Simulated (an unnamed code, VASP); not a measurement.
**Ir: VASP beside the unnamed code**

```
CELL_PARAMETERS angstrom
0.00000 -1.93533 -1.93533
-1.93533 0.00000 -1.93533
1.93533 1.93533 -3.87066
ATOMIC_POSITIONS crystal
Ir 0.50009 0.50033 0.49998
Ir 0.99991 0.99967 0.00002
```

Change from the starting cell: all atoms moved at random, sigma 0.05 Å a component; relaxed back.

Alike in both runs: functional PBE; k mesh 12 × 12 × 14; occupations gaussian, width 0.15 eV; no spin polarisation.

The unnamed code relaxed the structure, and its values are those at the end. VASP's run is a single point on that final structure, the one shown.

```csv
,VASP,unnamed code
version,VASP 6.6.1,unnamed code
potentials or method,"VASP PAW PBE potentials, release 64 (Ir)","scalar-relativistic, plane waves, PAW"
plane-wave cutoff (eV),520,420
valence electrons in the cell,18,34
```

The unnamed code gave:

```
gap on the k mesh at the Fermi level (eV) : none
pressure (GPa)                            : -0.2
rms of the force components (eV/Å)        : 0.005
```

Problem. What did VASP give for the same quantities?

Solution. gap on the k mesh at the Fermi level (eV): none; pressure (GPa): 0.6; rms of the force components (eV/Å): 0.005.

A gap of «none» marks a metal or a gap that the smearing closes. With one functional, cell and mesh, what is left measures potentials, basis and numerics. VASP's potentials hold 18 valence electrons a cell and the unnamed code's 34, so a difference there can come from the potentials and not from the codes. The unnamed code's warnings: stress scf threshold loose.

Neither program's run includes spin-orbit coupling.

Run times:

- unnamed code: 282 s of wall time on 1 thread of an Intel Xeon at 2.5 GHz (Skylake/Cascade Lake), started by `dft run input.yaml --threads 1 --pin off --max-ram 2560MiB --backend cpu --events-out ev --progress --plain --runs-dir out`.

Each time is that of a single run on a shared host, so it is rough. The unnamed code's time covers its whole relaxation, of 4 steps. The unnamed code was a development build.
